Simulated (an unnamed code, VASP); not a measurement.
TeRh in VASP and in the unnamed code

The input POSCAR:

```
TeRh
1.0
    3.7179310000      0.0000000000      0.0000000000
    0.0000000000      3.7179310000      0.0000000000
    0.0000000000      0.0000000000      3.7179310000
Rh Te
1 1
Direct
    0.5000000000      0.5000000000      0.5000000000
    0.0000000000      0.0000000000      0.0000000000
```

INCAR.step1

```
PREC     = Accurate       # precision mode
ENCUT    = 550            # plane-wave cutoff, eV
ISMEAR   = -1             # smearing method
SIGMA    = 0.1286         # smearing width, eV
LREAL    = F              # projectors in reciprocal space
LASPH    = T              # aspherical terms in the spheres
NELM     = 120            # most SCF steps
NBANDS   = 18             # bands
GGA      = PE             # functional
ALGO     = Normal         # electronic algorithm
EDIFF    = 1E-5           # SCF threshold, eV
LWAVE    = T              # write WAVECAR
LCHARG   = F              # write CHGCAR
GGA_COMPAT= F
```

The input INCAR.step2:

```
PREC     = Accurate       # precision mode
ENCUT    = 550            # plane-wave cutoff, eV
EDIFF    = 1E-6           # SCF threshold, eV
ISMEAR   = -1             # smearing method
SIGMA    = 0.1286         # smearing width, eV
LREAL    = F              # projectors in reciprocal space
LASPH    = T              # aspherical terms in the spheres
NELM     = 120            # most SCF steps
ALGO     = Normal         # electronic algorithm
ISIF     = 2              # what is computed and relaxed
LWAVE    = F              # write WAVECAR
LCHARG   = T              # write CHGCAR
METAGGA  = R2SCAN         # meta-GGA
LMIXTAU  = T            
LELF     = T              # ELF
LVHAR    = T            
NBANDS   = 18             # bands
ISTART   = 1            
GGA_COMPAT= F
```

File KPOINTS:

```
Automatic mesh
0
Gamma
  9 9 9
```

Input for the unnamed code:

```yaml
crystal:
  lattice:
    - [3.717931, 0.0, 0.0]
    - [0.0, 3.717931, 0.0]
    - [0.0, 0.0, 3.717931]
  atoms:
    - { symbol: Rh, position: [0.5, 0.5, 0.5] }
    - { symbol: Te, position: [0.0, 0.0, 0.0] }
  symmetry: { tolerance: 0.0003 }
kpoints:
  mp_grid: { grid: [9, 9, 9], shift: [0, 0, 0] }
  band_path:
    path:
      - [0.0, 0.0, 0.0]
      - [0.0, 0.5, 0.0]
      - [0.5, 0.5, 0.0]
      - [0.0, 0.0, 0.0]
      - [0.5, 0.5, 0.5]
      - [0.0, 0.5, 0.0]
      - [0.5, 0.5, 0.5]
      - [0.5, 0.5, 0.0]
    npoints: 8
magnetization:
  spin_polarized: false
scf:
  occupations: { method: fermi_dirac, width: 0.1286 }
  lower_state_search: "off"
  max_iter: 200
hamiltonian:
  pseudopotentials: { kind: paw }
  xc: r2scan
basis:
  ecutwfc: 500
  fft_grid_basis: typed
output:
  forces: true
  stress: true
  eigenvalues: true
  bader: true
  populations: true
  elf: true
  write_potential: true
  volumetric_format: npy
  dos:
    e_range: [-12, 8]
    de: 0.05
    projected: { site_lists: { Rh: [Rh], Te: [Te] } }
  write_density: true
checkpoint:
  read: saved_state
```

Alike in both runs: task single point; functional r2SCAN; k mesh 9 × 9 × 9; occupations fermi-dirac, width 0.1286 eV; no spin polarisation.

|  | VASP | unnamed code |
| --- | --- | --- |
| version | VASP 6.6.1 | unnamed code |
| potentials or method | VASP PAW PBE potentials, release 64 (Rh_pv, Te) | PAW plane waves |
| plane-wave cutoff (eV) | 550 | 500 |
| valence electrons in the cell | 21 | 33 |

```tsv
	VASP	unnamed code	unnamed code less VASP
pressure (GPa)	-18.8	-18.7	+0.01
```

VASP's potentials were made for PBE, not for r2SCAN. With one functional, cell and mesh, what is left measures potentials, basis and numerics. VASP's potentials hold 21 valence electrons a cell and the unnamed code's 33, so a difference there can come from the potentials and not from the codes.

Spin-orbit coupling is off throughout.
